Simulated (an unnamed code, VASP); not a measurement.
As in VASP and in the unnamed code

```xyz
2
Lattice="1.8797 1.0853 3.4858 -1.8797 1.0853 3.4858 0.0000 -2.1705 3.4858" Properties=species:S:1:pos:R:3 pbc="T T T"
As    0.0000    0.0000    2.3795
As    0.0000    0.0000    8.0779
```

Alike in both runs: task single point; functional PBE; k mesh 13 × 13 × 13; occupations fermi-dirac, width 0.05 eV; non-collinear spin, spin-orbit coupling.

```csv
,VASP,unnamed code
version,VASP 6.6.1,unnamed code
potentials or method,"VASP PAW PBE potentials, release 64 (As), cutoff 520 eV",all-electron LAPW
```

|  | VASP | unnamed code | unnamed code less VASP |
| --- | --- | --- | --- |
| pressure (GPa) | 3.9 | 3.6 | -0.31 |
| traceless stress, the component that is largest in VASP (GPa) | -0.76 | -0.67 | +0.089 |
| rms of the force components (eV/Å) | 0.163 | 0.128 | -0.0350 |

Atom by atom the forces differ by 0.035 eV/Å (rms over components). The unnamed code ran all-electron here, and VASP with PAW potentials.

Cost of the runs:

|  | VASP | unnamed code |
| --- | --- | --- |
| wall time | not given | 11 min |
| run on | 1 MPI rank | 1 thread |
| processor | AMD EPYC 7R13 (Zen 3) | Arm Neoverse V1 |
| GPUs | 1 NVIDIA H100 GPU | none |
| launch command | `mpirun -np 1 vasp_ncl > vasp.out` | `dft run input.yaml --threads 1 --pin off --max-ram 2048MiB --backend cpu --events-out ev --progress --plain --runs-dir out` |

Each run was timed once on a shared host, so it is rough. A time includes anything else that the run computed. The unnamed code was a development build. These times show the scale of the cost.
